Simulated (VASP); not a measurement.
A run of VASP 6.6.1:

File INCAR:

```
SYSTEM = YN
ALGO = Normal ; EDIFF = 1E-6
ENCUT = 600 ; GGA = PE
GGA_COMPAT = .False. ; ISIF = 2
ISMEAR = -1 ; LASPH = .True.
LCHARG = .True. ; LELF = .True.
LREAL = .False. ; LVHAR = .True.
LWAVE = .False. ; NBANDS = 15
NELM = 120 ; PREC = Accurate
SIGMA = 0.05
```

KPOINTS

```
k-points
0
Gamma
  6 6 6
  0 0 0
```

Contents of POSCAR:

```
YN
1.0
    0.0000000000      2.6479930000      2.6479930000
    2.6479930000      0.0000000000      2.6479930000
    2.6479930000      2.6479930000      0.0000000000
Y N
1 1
Direct
    0.0000000000      0.0000000000      0.0000000000
    0.2500000000      0.2500000000      0.2500000000
```

Potentials or basis: VASP PAW PBE potentials, release 64 (Y_sv, N).

Run with:

```bash
$ cat potpaw_PBE.64/Y_sv/POTCAR potpaw_PBE.64/N/POTCAR > POTCAR
$ mpirun -np 1 vasp_std > vasp.out
```

Hardware: 1 thread of Intel Xeon 6975P-C, on a shared host.

Problem. How long does it take, and how much memory?

Solution. Run time: 21 s on 1 thread of Intel Xeon 6975P-C, with other jobs on the host, peak memory 0.18 GiB. Counts: scf iterations 13, k points 16.
